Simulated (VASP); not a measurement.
# Mo in VASP: notebook

The runs below take Mo through single point, with PBE.

Program: VASP 6.6.1. These are calculated values, not measurements. Logs are shortened: lines on timing, memory, paths and dates and some standing lists are left out, and cuts for length are marked.

## 1. The cell of the first run

The cell holds a slab with vacuum, 3 atoms: a = 4.470 Å, b = 4.470 Å, c = 9.868 Å, α = 90.00°, β = 90.00°, γ = 120.00°.

## 2. Single point, PBE

The input, INCAR:

```
ALGO = Normal
DIPOL = 0.5 0.5 0.500
EDIFF = 1E-6
ENCUT = 520
GGA = PE
IDIPOL = 3
ISIF = 2
ISMEAR = -1
LASPH = True
LCHARG = False
LDIPOL = True
LREAL = False
LWAVE = False
NBANDS = 28
NELM = 80
PREC = Accurate
SIGMA = 0.1
```

The input, KPOINTS:

```
k-points
0
Gamma
  10 10 1
```

The input, POSCAR:

```
Mo
1.0
    4.4701026544      0.0000000000      0.0000000000
   -2.2350513272      3.8712224563      0.0000000000
    0.0000000000      0.0000000000      9.8680000000
Mo
3
Direct
    0.1666666667      0.3333333333      0.4560181797
    0.5000000000      1.0000000000      0.5000000062
    0.8333333333      0.6666666667      0.5439818203
```

Potentials or basis: VASP PAW PBE potentials, release 64 (Mo_sv).

Launch:

```bash
$ cat potpaw_PBE.64/Mo_sv/POTCAR > POTCAR
$ mpirun -np 1 vasp_std > vasp.out
```

OUTCAR:

```text
EDIFF = 1E-6
   ENCUT = 520
   GGA = PE
   ISIF = 2
   ISMEAR = -1
   LASPH = True
   LREAL = False
   NELM = 80
   PREC = Accurate

 ion  position               nearest neighbor table
   1  0.167  0.333  0.456-   2 2.62   2 2.62   2 2.62   3 2.72   3 2.72   3 2.72
   2  0.500  0.000  0.500-   3 2.62   3 2.62   3 2.62   1 2.62   1 2.62   1 2.62
   3  0.833  0.667  0.544-   2 2.62   2 2.62   2 2.62   1 2.72   1 2.72   1 2.72

  LATTYP: Found a hexagonal cell.
 ALAT       =     4.4701026544
 C/A-ratio  =     2.2075555670

  Lattice vectors:

 A1 = (   4.4701026544,   0.0000000000,   0.0000000000)
 A2 = (  -2.2350513272,   3.8712224563,   0.0000000000)
 A3 = (   0.0000000000,   0.0000000000,   9.8680000000)

Analysis of symmetry for initial positions (statically):
=====================================================================
 Subroutine PRICEL returns:
 Original cell was already a primitive cell.

 Routine SETGRP: Setting up the symmetry group for a
 hexagonal supercell.

 Subroutine GETGRP returns: Found 12 space group operations
 (whereof  4 operations were pure point group operations)
 out of a pool of 24 trial point group operations.

The static configuration has the point symmetry C_2h.
 The point group associated with its full space group is D_3d.

Analysis of symmetry for dynamics (positions and initial velocities):
=====================================================================
 Subroutine PRICEL returns:
 Original cell was already a primitive cell.

 Routine SETGRP: Setting up the symmetry group for a
 hexagonal supercell.

 Subroutine GETGRP returns: Found 12 space group operations
 (whereof  4 operations were pure point group operations)
 out of a pool of 24 trial point group operations.

The dynamic configuration has the point symmetry C_2h.
 The point group associated with its full space group is D_3d.

 Subroutine INISYM returns: Found 12 space group operations
 (whereof  4 operations are pure point group operations),
 and found     1 'primitive' translations

----------------------------------------------------------------------------------------

                                     Primitive cell

  volume of cell :     170.7634

  direct lattice vectors                    reciprocal lattice vectors
     4.470102654  0.000000000  0.000000000     0.223708509  0.129158168  0.000000000
    -2.235051327  3.871222456  0.000000000     0.000000000  0.258316336  0.000000000
     0.000000000  0.000000000  9.868000000     0.000000000  0.000000000  0.101337657

  length of vectors
     4.470102654  4.470102654  9.868000000     0.258316336  0.258316336  0.101337657

  position of ions in fractional coordinates (direct lattice)
     0.166666667  0.333333333  0.456018180
     0.500000000  0.000000000  0.500000006
     0.833333333  0.666666667  0.543981820

  ion indices of the primitive-cell ions
   primitive index   ion index
                 1           1
                 2           2
                 3           3

----------------------------------------------------------------------------------------

 KPOINTS: k-points

Automatic generation of k-mesh.
 Grid dimensions read from file:
 generate k-points for:   10   10    1

 Generating k-lattice:

  Cartesian coordinates                     Fractional coordinates (reciprocal lattice)
     0.022370851  0.012915817  0.000000000     0.100000000  0.000000000  0.000000000
     0.000000000  0.025831634  0.000000000     0.000000000  0.100000000  0.000000000
     0.000000000  0.000000000  0.101337657     0.000000000  0.000000000  1.000000000

  Length of vectors
     0.025831634  0.025831634  0.101337657

  Shift w.r.t. Gamma in fractional coordinates (k-lattice)
     0.000000000  0.000000000  0.000000000

 Subroutine IBZKPT returns following result:
 ===========================================

 Found     14 irreducible k-points:

 Following reciprocal coordinates:
            Coordinates               Weight
  0.000000  0.000000  0.000000      1.000000
  0.100000  0.000000  0.000000      6.000000
  0.200000  0.000000  0.000000      6.000000
  0.300000  0.000000  0.000000      6.000000
  0.400000  0.000000  0.000000      6.000000
  0.500000  0.000000  0.000000      3.000000
  0.100000  0.100000  0.000000      6.000000
  0.200000  0.100000  0.000000     12.000000
  0.300000  0.100000  0.000000     12.000000
  0.400000  0.100000  0.000000     12.000000
  0.200000  0.200000  0.000000      6.000000
  0.300000  0.200000  0.000000     12.000000
  0.400000  0.200000  0.000000      6.000000
  0.300000  0.300000  0.000000      6.000000
   k-points           NKPTS =     14   k-points in BZ     NKDIM =     14   number of bands    NBANDS=     28
   number of dos      NEDOS =    301   number of ions     NIONS =      3
   total plane-waves  NPLWV = 103680
   dimension x,y,z NGX =    36 NGY =   36 NGZ =   80
   dimension x,y,z NGXF=    72 NGYF=   72 NGZF=  160
   ions per type =               3
   NGX,Y,Z   is equivalent  to a cutoff of  13.39, 13.39, 13.48 a.u.
   NGXF,Y,Z  is equivalent  to a cutoff of  26.78, 26.78, 26.96 a.u.
 SYSTEM =  unknown system
   PREC   = accura    normal or accurate (medium, high low for compatibility)
   ISTART =      0    job   : 0-new  1-cont  2-samecut
   ICHARG =      2    charge: 1-file 2-atom 10-const
   ISPIN  =      1    spin polarized calculation?
   LNONCOLLINEAR =      F non collinear calculations
   LSORBIT =      F    spin-orbit coupling
   LASPH  =      T    aspherical Exc in radial PAW
   ENCUT  =  520.0 eV  38.22 Ry    6.18 a.u.   8.31  8.31 18.35*2*pi/ulx,y,z
   NELM   =     80;   NELMIN=  2; NELMDL= -5     # of ELM steps
   EDIFF  = 0.1E-05   stopping-criterion for ELM
   LREAL  =      F    real-space projection
   EDIFFG = 0.1E-04   stopping-criterion for IOM
   NSW    =      0    number of steps for IOM
   IBRION =     -1    ionic relax: 0-MD 1-quasi-New 2-CG
   NFREE  =      0    steps in history (QN), initial steepest desc. (CG)
   ISIF   =      2    stress and relaxation
   ISYM   =      2    0-nonsym 1-usesym 2-fastsym
   POTIM  = 0.5000    time-step for ionic-motion
   TEBEG  =    0.0;   TEEND  =   0.0 temperature during run
   PSTRESS=    0.0 pullay stress
   NELECT =      42.0000    total number of electrons
   NUPDOWN=      -1.0000    fix difference up-down
   EMIN   =  10.00;   EMAX   =-10.00  energy-range for DOS
   EFERMI =   0.00;   METHOD = LEGACY
   ISMEAR =    -1;   SIGMA  =   0.10  broadening in eV -4-tet -1-fermi 0-gaus
   EFERMI_NEDOS =   21; number of points for ismear=-14 and -15
   IALGO  =     38    algorithm
   IMIX   =      4    mixing-type and parameters
     AMIX     =   0.40;   BMIX     =  1.00
     AMIX_MAG =   1.60;   BMIX_MAG =  1.00
  volume/ion in A,a.u.               =      56.92       384.12
  Fermi-wavevector in a.u.,A,eV,Ry     =   1.025714  1.938319 14.314546  1.052089
  Thomas-Fermi vector in A             =   2.159569
   LORBIT       =      0    0 simple, 1 ext, 2 COOP (PROOUT), +10 PAW based schemes
   GGA     = PE    functional components
   LHFCALC =     F    Hartree Fock is set to
   AEXX    =    0.0000 exact exchange contribution
   IVDW    =     0    specifies the selected vdW correction
   LEPSILON=     F    determine dielectric tensor
   LRPA    =     F    only Hartree local field effects (RPA)
 non-spin polarized calculation
  energy-cutoff  :      520.00
  volume of cell :      170.76
 maximum number of plane-waves:      4621
 NGX is ok and might be reduce to    36
   NGX = 17   NGY = 17   NGZ = 37

 number of electron      42.0000001 magnetization

 dipolmoment           0.000000      0.000000     -0.000001 electrons x Angstroem

 Free energy of the ion-electron system (eV)
  ---------------------------------------------------
  ext. energy  EPLUGINS =         0.00000000
  ---------------------------------------------------
  free energy    TOTEN  =       -26.21530157 eV

  energy without entropy =      -26.08595926  energy(sigma->0) =      -26.15063041

 E-fermi :   0.3651     XC(G=0):  -5.5534

 val. band max:        0.3539310134   @ k =   0.2000   0.1000   0.0000
 cond. band min:       0.3818080198   @ k =   0.3000   0.0000   0.0000
 fundamental gap:      0.0278770064
 Fermi energy:         0.3651013676

 k-point     1 :       0.0000    0.0000    0.0000
  band No.  band energies     occupation
      1     -60.7082      2.00000
      2     -60.4451      2.00000
      3     -60.2280      2.00000
      4     -34.9961      2.00000
      5     -34.9961      2.00000
      6     -34.8684      2.00000
[... 20 lines left out ...]
     27       1.6100      0.00001
     28       2.6209      0.00000

 k-point     2 :       0.1000    0.0000    0.0000
  band No.  band energies     occupation
      1     -60.6990      2.00000
      2     -60.4489      2.00000
      3     -60.2339      2.00000
      4     -35.1008      2.00000
      5     -35.0819      2.00000
      6     -34.8259      2.00000
[... 20 lines left out ...]
     27       1.8725      0.00000
     28       2.6072      0.00000

 k-point     3 :       0.2000    0.0000    0.0000
  band No.  band energies     occupation
      1     -60.6730      2.00000
      2     -60.4599      2.00000
      3     -60.2503      2.00000
      4     -35.2291      2.00000
      5     -35.1496      2.00000
      6     -34.7953      2.00000
[... 20 lines left out ...]
     27       2.3934      0.00000
     28       2.6096      0.00000

 k-point     4 :       0.3000    0.0000    0.0000
  band No.  band energies     occupation
      1     -60.6345      2.00000
      2     -60.4775      2.00000
      3     -60.2730      2.00000
      4     -35.3298      2.00000
      5     -35.1458      2.00000
      6     -34.8218      2.00000
[... 268 lines left out ...]
     27       2.5709      0.00000
     28       3.1906      0.00000

 k-point    13 :       0.4000    0.2000    0.0000
  band No.  band energies     occupation
      1     -60.5504      2.00000
      2     -60.5220      2.00000
      3     -60.3149      2.00000
      4     -35.3058      2.00000
      5     -35.0822      2.00000
      6     -34.9203      2.00000
[... 20 lines left out ...]
     27       2.6342      0.00000
     28       3.6395      0.00000

 k-point    14 :       0.3000    0.3000    0.0000
  band No.  band energies     occupation
      1     -60.5461      2.00000
      2     -60.5212      2.00000
      3     -60.3201      2.00000
      4     -35.2202      2.00000
      5     -35.1475      2.00000
      6     -34.9261      2.00000
[... 20 lines left out ...]
     27       2.5034      0.00000
     28       3.2131      0.00000

------------------------ aborting loop because EDIFF is reached ----------------------------------------

 vacuum level on the upper side and lower side of the slab       (xc-potential included)        -0.674        -0.674

  FORCE on cell =-STRESS in cart. coord.  units (eV):
  Direction    XX          YY          ZZ          XY          YZ          ZX
  --------------------------------------------------------------------------------------
  -------------------------------------------------------------------------------------
  Total       -4.6002870     -4.6002870     -0.0536448     -0.0000000      0.0000000      0.0000000
  in kB      -43.1619191    -43.1619191     -0.5033188     -0.0000000      0.0000000      0.0000000
  external PRESSURE =     -28.9423857 kB  Pullay stress =       0.0000000 kB

 VOLUME and BASIS-vectors are now :
 -----------------------------------------------------------------------------
  energy-cutoff  :      520.00
  volume of cell :      170.76
      direct lattice vectors                 reciprocal lattice vectors
     4.470102654  0.000000000  0.000000000     0.223708509  0.129158168  0.000000000
    -2.235051327  3.871222456  0.000000000     0.000000000  0.258316336  0.000000000
     0.000000000  0.000000000  9.868000000     0.000000000  0.000000000  0.101337657

 POSITION                                       TOTAL-FORCE (eV/Angst)
 -----------------------------------------------------------------------------------
      0.00000      1.29041      4.49999         0.000000      0.000000     -0.018680
      2.23505      0.00000      4.93400        -0.000000      0.000000      0.000000
      2.23505      2.58081      5.36801        -0.000000      0.000000      0.018680
 -----------------------------------------------------------------------------------
    total drift:                                0.000001     -0.000000     -0.000225

  FREE ENERGIE OF THE ION-ELECTRON SYSTEM (eV)
  ---------------------------------------------------
  free  energy   TOTEN  =       -26.2153015698 eV

  energy  without entropy=      -26.0859592564  energy(sigma->0) =      -26.15063041

 vacuum level on the upper side and lower side of the slab         3.703         3.703
```

Run time: 34 s. Hardware: 1 thread of Intel Xeon 6975P-C (Granite Rapids), shared host; peak memory 0.31 GiB.

Results:

* Free energy: -26.2153 eV
* Largest force: 0.019 eV/Å
* Band gap on the k mesh: zero (band 21 reaches 0.72 eV, above the bottom of band 22 at 0.26 eV)

Forces in eV/Å, atoms in the order of the input:
```
Mo   0.000  0.000 -0.019
Mo   0.000  0.000  0.000
Mo   0.000  0.000  0.019
```

(Part 1 of 2 ends here.)
